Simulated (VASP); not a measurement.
# AlRu (Pm-3m) in VASP: settings compared

The runs below take AlRu through single point, relaxation of cell and atoms, with revPBE, LDA.

All numbers are computed with VASP 6.6.1; they aren't measurements. Logs are shortened: lines on timing, memory, paths and dates and some standing lists are left out, and cuts for length are marked.

## Step 1: The cell of the first run

It takes space group Pm-3m (No. 221, cubic). Conventional cell: a = 2.887 Å, b = 2.887 Å, c = 2.887 Å, α = 90.00°, β = 90.00°, γ = 90.00°. Al (site symmetry m-3m) has 8 Ru at 2.50 Å and 6 Al at 2.89 Å within 3.3 Å. Ru (site symmetry m-3m) has 8 Al at 2.50 Å and 6 Ru at 2.89 Å within 3.3 Å.

## Step 2: Single point, revPBE

File INCAR:

```
ALGO = Normal
EDIFF = 1E-6
ENCUT = 500
GGA = RE
GGA_COMPAT = False
ISIF = 2
ISMEAR = -1
LASPH = True
LCHARG = False
LREAL = False
LWAVE = False
NBANDS = 16
NELM = 120
PREC = Accurate
SIGMA = 0.15
```

File KPOINTS:

```
k-points
0
Gamma
  14 14 14
```

File POSCAR:

```
AlRu
1.0
    2.8871366264      0.0000000000      0.0000000000
    0.0000000000      2.8871366264      0.0000000000
    0.0000000000      0.0000000000      2.8871366264
Al Ru
1 1
Direct
    0.0000000000      0.0000000000      0.0000000000
    0.5000000000      0.5000000000      0.5000000000
```

Potentials or basis: VASP PAW PBE potentials, release 64 (Al, Ru_pv).

Started as:

```console
> cat potpaw_PBE.64/Al/POTCAR potpaw_PBE.64/Ru_pv/POTCAR > POTCAR
> mpirun -np 1 vasp_std > vasp.out
```

OUTCAR:

```text
EDIFF = 1E-6
   ENCUT = 500
   GGA = RE
   ISIF = 2
   ISMEAR = -1
   LASPH = True
   LREAL = False
   NELM = 120
   PREC = Accurate

 ion  position               nearest neighbor table
   1  0.000  0.000  0.000-   2 2.50   2 2.50   2 2.50   2 2.50   2 2.50   2 2.50   2 2.50   2 2.50

   2  0.500  0.500  0.500-   1 2.50   1 2.50   1 2.50   1 2.50   1 2.50   1 2.50   1 2.50   1 2.50

  LATTYP: Found a simple cubic cell.
 ALAT       =     2.8871366264

  Lattice vectors:

 A1 = (   2.8871366264,   0.0000000000,   0.0000000000)
 A2 = (   0.0000000000,   2.8871366264,   0.0000000000)
 A3 = (   0.0000000000,   0.0000000000,   2.8871366264)

Analysis of symmetry for initial positions (statically):
=====================================================================
 Subroutine PRICEL returns:
 Original cell was already a primitive cell.

 Routine SETGRP: Setting up the symmetry group for a
 simple cubic supercell.

 Subroutine GETGRP returns: Found 48 space group operations
 (whereof 48 operations were pure point group operations)
 out of a pool of 48 trial point group operations.

The static configuration has the point symmetry O_h .

Analysis of symmetry for dynamics (positions and initial velocities):
=====================================================================
 Subroutine PRICEL returns:
 Original cell was already a primitive cell.

 Routine SETGRP: Setting up the symmetry group for a
 simple cubic supercell.

 Subroutine GETGRP returns: Found 48 space group operations
 (whereof 48 operations were pure point group operations)
 out of a pool of 48 trial point group operations.

The dynamic configuration has the point symmetry O_h .

 Subroutine INISYM returns: Found 48 space group operations
 (whereof 48 operations are pure point group operations),
 and found     1 'primitive' translations

----------------------------------------------------------------------------------------

                                     Primitive cell

  volume of cell :      24.0659

  direct lattice vectors                    reciprocal lattice vectors
     2.887136626  0.000000000  0.000000000     0.346363934  0.000000000  0.000000000
     0.000000000  2.887136626  0.000000000     0.000000000  0.346363934  0.000000000
     0.000000000  0.000000000  2.887136626     0.000000000  0.000000000  0.346363934

  length of vectors
     2.887136626  2.887136626  2.887136626     0.346363934  0.346363934  0.346363934

[... 79 lines left out ...]
   NELM   =    120;   NELMIN=  2; NELMDL= -5     # of ELM steps
   EDIFF  = 0.1E-05   stopping-criterion for ELM
   LREAL  =      F    real-space projection
   EDIFFG = 0.1E-04   stopping-criterion for IOM
   NSW    =      0    number of steps for IOM
   IBRION =     -1    ionic relax: 0-MD 1-quasi-New 2-CG
   NFREE  =      0    steps in history (QN), initial steepest desc. (CG)
   ISIF   =      2    stress and relaxation
   ISYM   =      2    0-nonsym 1-usesym 2-fastsym
   POTIM  = 0.5000    time-step for ionic-motion
   TEBEG  =    0.0;   TEEND  =   0.0 temperature during run
   PSTRESS=    0.0 pullay stress
   NELECT =      17.0000    total number of electrons
   NUPDOWN=      -1.0000    fix difference up-down
   EMIN   =  10.00;   EMAX   =-10.00  energy-range for DOS
   EFERMI =   0.00;   METHOD = LEGACY
   ISMEAR =    -1;   SIGMA  =   0.15  broadening in eV -4-tet -1-fermi 0-gaus
   EFERMI_NEDOS =   21; number of points for ismear=-14 and -15
   IALGO  =     38    algorithm
   IMIX   =      4    mixing-type and parameters
     AMIX     =   0.40;   BMIX     =  1.00
     AMIX_MAG =   1.60;   BMIX_MAG =  1.00
  volume/ion in A,a.u.               =      12.03        81.20
  Fermi-wavevector in a.u.,A,eV,Ry     =   1.457999  2.755218 28.922723  2.125760
  Thomas-Fermi vector in A             =   2.574735
   LORBIT       =      0    0 simple, 1 ext, 2 COOP (PROOUT), +10 PAW based schemes
   GGA     = RE    functional components
   LHFCALC =     F    Hartree Fock is set to
   AEXX    =    0.0000 exact exchange contribution
   IVDW    =     0    specifies the selected vdW correction
   LEPSILON=     F    determine dielectric tensor
   LRPA    =     F    only Hartree local field effects (RPA)
 non-spin polarized calculation
  energy-cutoff  :      500.00
  volume of cell :       24.07
 maximum number of plane-waves:       624
 NGX is ok and might be reduce to    24

 number of electron      17.0000002 magnetization

 Free energy of the ion-electron system (eV)
  ---------------------------------------------------
  ext. energy  EPLUGINS =         0.00000000
  ---------------------------------------------------
  free energy    TOTEN  =       -13.28015524 eV

  energy without entropy =      -13.17934438  energy(sigma->0) =      -13.22974981

 E-fermi :  12.3943     XC(G=0): -13.0733

 val. band max:       12.3858873667   @ k =   0.5000   0.2857   0.1429
 cond. band min:      12.4099659084   @ k =   0.0714   0.0714   0.0000
 fundamental gap:      0.0240785417
 Fermi energy:        12.3942531465

 k-point     1 :       0.0000    0.0000    0.0000
  band No.  band energies     occupation
      1     -29.4334      2.00000
      2     -29.4334      2.00000
      3     -29.4334      2.00000
      4       2.0679      2.00000
      5       8.1754      2.00000
      6       8.1754      2.00000
[... 433 lines left out ...]
      3     -29.4009      2.00000
      4       5.1289      2.00000
      5       7.9849      2.00000
      6       9.4303      2.00000
[... 8 lines left out ...]
     15      26.0949      0.00000
     16      27.6670      0.00000

 [... further k-points ...]

------------------------ aborting loop because EDIFF is reached ----------------------------------------

  FORCE on cell =-STRESS in cart. coord.  units (eV):
  Direction    XX          YY          ZZ          XY          YZ          ZX
  --------------------------------------------------------------------------------------
  -------------------------------------------------------------------------------------
  Total        5.2393000      5.2393000      5.2393000     -0.0000000     -0.0000000      0.0000000
  in kB      348.8043095    348.8043095    348.8043095     -0.0000000     -0.0000000      0.0000000
  external PRESSURE =     348.8043095 kB  Pullay stress =       0.0000000 kB

 VOLUME and BASIS-vectors are now :
 -----------------------------------------------------------------------------
  energy-cutoff  :      500.00
  volume of cell :       24.07
      direct lattice vectors                 reciprocal lattice vectors
     2.887136626  0.000000000  0.000000000     0.346363934  0.000000000  0.000000000
     0.000000000  2.887136626  0.000000000     0.000000000  0.346363934  0.000000000
     0.000000000  0.000000000  2.887136626     0.000000000  0.000000000  0.346363934

 POSITION                                       TOTAL-FORCE (eV/Angst)
 -----------------------------------------------------------------------------------
      0.00000      0.00000      0.00000         0.000000      0.000000      0.000000
      1.44357      1.44357      1.44357         0.000000      0.000000      0.000000
 -----------------------------------------------------------------------------------
    total drift:                                0.000000     -0.000000     -0.000000

  FREE ENERGIE OF THE ION-ELECTRON SYSTEM (eV)
  ---------------------------------------------------
  free  energy   TOTEN  =       -13.2801552363 eV

  energy  without entropy=      -13.1793443795  energy(sigma->0) =      -13.22974981
```

OSZICAR:

```text
N       E                     dE             d eps       ncg     rms          rms(c)
DAV:   1     0.118489300318E+03    0.11849E+03   -0.90303E+03  3920   0.975E+02
DAV:   2    -0.120377132771E+02   -0.13053E+03   -0.12444E+03  4616   0.298E+02
DAV:   3    -0.139139140383E+02   -0.18762E+01   -0.18710E+01  5136   0.373E+01
DAV:   4    -0.139264285492E+02   -0.12515E-01   -0.12507E-01  4520   0.322E+00
DAV:   5    -0.139265861194E+02   -0.15757E-03   -0.15751E-03  4664   0.354E-01    0.152E+01
DAV:   6    -0.133375859447E+02    0.58900E+00   -0.19485E+00  4088   0.156E+01    0.321E+00
DAV:   7    -0.132935597671E+02    0.44026E-01   -0.10940E-01  4000   0.380E+00    0.276E+00
DAV:   8    -0.132802485100E+02    0.13311E-01   -0.10981E-02  4592   0.901E-01    0.216E-01
DAV:   9    -0.132801583318E+02    0.90178E-04   -0.21242E-04  4680   0.126E-01    0.147E-01
DAV:  10    -0.132801559990E+02    0.23328E-05   -0.15996E-05  4504   0.440E-02    0.168E-02
DAV:  11    -0.132801552363E+02    0.76269E-06   -0.30621E-07  3320   0.571E-03
   1 F= -.13280155E+02 E0= -.13229750E+02  d E =-.100811E+00
```

stdout:

```text
POSCAR found type information on POSCAR AlRu
 POSCAR found :  2 types and       2 ions
 scaLAPACK will be used
 -----------------------------------------------------------------------------
|                                                                             |
|                                                                             |
|     You enforced a specific xc type in the INCAR file but a different       |
|     I HOPE YOU KNOW WHAT YOU ARE DOING!                                     |
|                                                                             |
 -----------------------------------------------------------------------------

 LDA part: xc-table for (Slater+PW92), standard interpolation
 POSCAR, INCAR and KPOINTS ok, starting setup
 FFT: planning ... GRIDC
 FFT: planning ... GRID_SOFT
 FFT: planning ... GRID
 WAVECAR not read
 entering main loop
```

It took 23 s on 1 thread of Intel Xeon 8481C, shared host; peak memory 0.17 GiB.

Results:

```yaml
Free_energy: -13.2802 eV
Pressure: 34.9 GPa
Band_gap_on_the_k_mesh: zero (an odd number of electrons rules out a gap without spin polarisation)
```

Levels at points of the mesh, in eV from the Fermi level:
```csv
k point,band 5,band 6,band 7,band 8,band 9,band 10,band 11,band 12,band 13,band 14
"(0.00, 0.00, 0.00)",-4.22,-4.22,0.18,0.18,0.18,6.62,6.62,6.62,11.57,11.57
"(0.50, 0.00, 0.00)",-5.68,-3.28,-1.88,-1.88,0.49,2.70,7.29,11.56,11.56,12.15
"(0.50, 0.50, 0.00)",-3.54,-1.45,-1.45,-1.42,-1.42,1.80,6.05,7.40,11.49,12.15
"(0.50, 0.50, 0.50)",-5.30,-5.30,1.91,1.91,3.29,4.39,4.39,4.39,9.57,9.57
```

Caveat: the cell stands under pressure; the PAW data sets were made with another functional, which shifts forces and pressure a little.

## Step 3: Single point, LDA

This run uses another cell than the first one, of 12.55 Å³/atom.

File INCAR:

```
PREC = Accurate
ENCUT = 500
EDIFF = 1E-6
ISMEAR = -1
SIGMA = 0.15
LREAL = F
LASPH = T
NELM = 120
ALGO = Normal
ISIF = 2
LWAVE = F
LCHARG = F
GGA = CA
NBANDS = 16
GGA_COMPAT = F
```

File KPOINTS:

```
regular mesh
0
Gamma
  14 14 14
```

File POSCAR:

```
AlRu
1.0
    2.9276575817      0.0000000000      0.0000000000
    0.0000000000      2.9276575817      0.0000000000
    0.0000000000      0.0000000000      2.9276575817
Al Ru
1 1
Direct
    0.0000000000      0.0000000000      0.0000000000
    0.5000000000      0.5000000000      0.5000000000
```

Potentials or basis: VASP PAW LDA potentials, release 64 (Al, Ru_pv).

Started as:

```console
> cat potpaw_LDA.64/Al/POTCAR potpaw_LDA.64/Ru_pv/POTCAR > POTCAR
> mpirun -np 1 vasp_std > vasp.out
```

Wall time 21 s (1 thread of Intel Xeon 8481C, shared host); peak memory 0.16 GiB.

Results (log left out):

```
Free energy            : -16.2170 eV
Pressure               : 7.7 GPa
Band gap on the k mesh : zero (an odd number of electrons rules out a gap without spin polarisation)
```

Levels at points of the mesh, in eV from the Fermi level:
```tsv
k point	band 6	band 7	band 8	band 9	band 10	band 11	band 12	band 13
(0.00, 0.00, 0.00)	-3.99	0.18	0.18	0.18	6.31	6.31	6.31	11.39
(0.50, 0.00, 0.00)	-3.12	-1.78	-1.78	0.46	2.49	7.41	11.29	11.29
(0.50, 0.50, 0.00)	-1.41	-1.41	-1.33	-1.33	1.65	5.68	6.88	10.95
(0.50, 0.50, 0.50)	-5.03	1.76	1.76	2.85	4.26	4.26	4.26	9.17
```

Caveat: the cell stands under pressure.

## Step 4: Relaxation of cell and atoms, LDA, target pressure 35 GPa, at which the enthalpy is minimised

This run uses another cell than the first one, of 12.07 Å³/atom.

File INCAR:

```
SYSTEM = AlRu
  PREC = Accurate
  ENCUT = 500
  EDIFF = 1E-7
  ISMEAR = -1
  SIGMA = 0.15
  LREAL = .FALSE.
  LASPH = .TRUE.
  NELM = 120
  ALGO = Normal
  ISIF = 3
  LWAVE = .FALSE.
  LCHARG = .FALSE.
  GGA = CA
  IBRION = 2
  NSW = 80
  EDIFFG = -0.001
  PSTRESS = 350.0
  GGA_COMPAT = .FALSE.
  NELMIN = 4
```

File KPOINTS:

```
regular mesh
0
G
  14 14 14
  0 0 0
```

File POSCAR:

```
AlRu
1.0
    2.8899003266      0.0000000000      0.0000000000
    0.0000000000      2.8899003266      0.0000000000
    0.0000000000      0.0000000000      2.8899003266
Al Ru
1 1
Direct
    0.0000000000      0.0000000000      0.0000000000
    0.5000000000      0.5000000000      0.5000000000
```

Started as:

```console
> cat potpaw_LDA.64/Al/POTCAR potpaw_LDA.64/Ru_pv/POTCAR > POTCAR
> mpirun -np 1 vasp_std > vasp.out
```

Wall time 2.6 min (1 thread of Intel Xeon 8481C, shared host); peak memory 0.16 GiB.

Results (log left out):

```yaml
Free_energy: -15.9525 eV
Relaxed_volume: 11.51 Å³/atom
Relaxed_cell: a = 2.845 Å, b = 2.845 Å, c = 2.845 Å, α = 90.00°, β = 90.00°, γ = 90.00°
Space_group_after_relaxing_to_0.1_Å: Pm-3m (No. 221)
Energy_change_on_relaxing_the_run_minimises_the_enthalpy: +92.9 meV/atom
Ionic_steps: 7
Pressure_after_relaxing: 35.0 GPa
Band_gap_on_the_k_mesh: zero (an odd number of electrons rules out a gap without spin polarisation)
```

The path:
| step | energy change (eV) | largest force (eV/Å) | pressure (GPa) | volume (Å³) |
| --- | --- | --- | --- | --- |
| 1 | 0.0000 | 0.0000 | 18.83 | 24.14 |
| 2 | 1.3428 | 0.0000 | 100.09 | 20.13 |
| 3 | 0.1732 | 0.0000 | 34.05 | 23.07 |
| 4 | 0.1840 | 0.0000 | 34.87 | 23.02 |
| 5 | 0.1888 | 0.0000 | 35.22 | 23.00 |
| 6 | 0.1789 | 0.0000 | 34.48 | 23.05 |
| 7 | 0.1858 | 0.0000 | 35.00 | 23.02 |

Final structure:
```
Al Ru
1.0
     2.84451    0.00000    0.00000
     0.00000    2.84451    0.00000
     0.00000    0.00000    2.84451
Al Ru
1 1
Direct
  0.00000 0.00000 0.00000
  0.50000 0.50000 0.50000
```

Levels at points of the mesh, in eV from the Fermi level:
```
           k point  band 6  band 7  band 8  band 9  band 10  band 11  band 12
(0.00, 0.00, 0.00)   -4.54    0.21    0.21    0.21     6.77     6.77     6.77
(0.50, 0.00, 0.00)   -3.55   -1.99   -1.99    0.54     2.86     7.30    11.67
(0.50, 0.50, 0.00)   -1.52   -1.52   -1.44   -1.44     1.90     6.33     7.88
(0.50, 0.50, 0.50)   -5.58    2.03    2.03    3.40     4.52     4.52     4.52
```

Caveat: the cell is relaxed towards a set pressure, so the run minimises the enthalpy, not the energy.

## Step 5: Overview

| task | level | potentials or basis | cell | gap on the mesh (eV) | pressure (GPa) |
| --- | --- | --- | --- | --- | --- |
| single point | revPBE | VASP PAW PBE potentials, release 64 (Al, Ru_pv) | a = 2.887 Å, 2 atoms | none | 34.9 |
| single point | LDA | VASP PAW LDA potentials, release 64 (Al, Ru_pv) | a = 2.928 Å, 2 atoms | none | 7.7 |
| relaxation of cell and atoms | LDA | VASP PAW LDA potentials, release 64 (Al, Ru_pv) | relaxed to 35 GPa from a = 2.890 Å, 2 atoms | none | 35.0 |

Alike in all rows: no spin polarisation; k mesh 14 × 14 × 14; cutoff (eV) 500; smearing fermi-dirac 0.15 eV.

Caveats: the cell stands under pressure (at least some runs); the PAW data sets were made with another functional, which shifts forces and pressure a little (at least some runs); the cell is relaxed towards a set pressure, so the run minimises the enthalpy, not the energy (at least some runs).

Absolute energies hang on the potentials; compare differences alone.

The gap in the log of VASP goes by the Fermi energy; the results here count the filled bands.